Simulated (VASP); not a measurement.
Crystal: InAs.

```
In As
1.0
     0.00000    3.01800    3.01800
     3.01800    0.00000    3.01800
     3.01800    3.01800    0.00000
In As
1 1
Cartesian
  0.0000 0.0000 0.0000
  1.5090 1.5090 1.5090
```

```yaml
Program: VASP 6.6.1
Task: relaxation of cell and atoms
Functional: r2SCAN
Dispersion: D4
Potentials_or_basis: VASP PAW PBE potentials, release 64 (In_d, As)
Cutoff: 550 eV
k_mesh: 6 × 6 × 6
Occupations: gaussian, width 0.01 eV
Spin: no spin polarisation
```

At the start: pressure 1.6 GPa; volume 27.49 Å³/atom.

Question: How do energy, volume and symmetry change on relaxing?

Answer: Over 3 steps the energy falls by 3.4 meV/atom and the volume is 28.19 Å³/atom (+2.5 %); space group F-43m (No. 216, to 0.1 Å) before and after.

The path:
| step | energy change (eV) | largest force (eV/Å) | pressure (GPa) | volume (Å³) |
| --- | --- | --- | --- | --- |
| 1 | 0.0000 | 0.0000 | 1.61 | 54.98 |
| 2 | -0.0046 | 0.0000 | -0.84 | 57.21 |
| 3 | -0.0068 | 0.0000 | 0.01 | 56.37 |

Final structure:
```cif
data_structure
_symmetry_space_group_name_H-M 'P 1'
_symmetry_Int_Tables_number 1
_cell_length_a 4.3039
_cell_length_b 4.3039
_cell_length_c 4.3039
_cell_angle_alpha 60.000
_cell_angle_beta 60.000
_cell_angle_gamma 60.000
_cell_volume 56.37
loop_
_atom_site_label
_atom_site_type_symbol
_atom_site_fract_x
_atom_site_fract_y
_atom_site_fract_z
_atom_site_occupancy
In1 In 0.00000 0.00000 0.00000 1
As1 As 0.25000 0.25000 0.25000 1
```

Caveat: the PAW data sets were made with another functional, which shifts forces and pressure a little.

Run time: the r2SCAN+D4 cell relaxation behind this (2 atoms in its input) took 5.3 min (wall time) on one MPI rank of Intel Xeon 8481C. Command: `mpirun -np 1 vasp_std > vasp.out`. The host was shared with other jobs, which can slow a run.
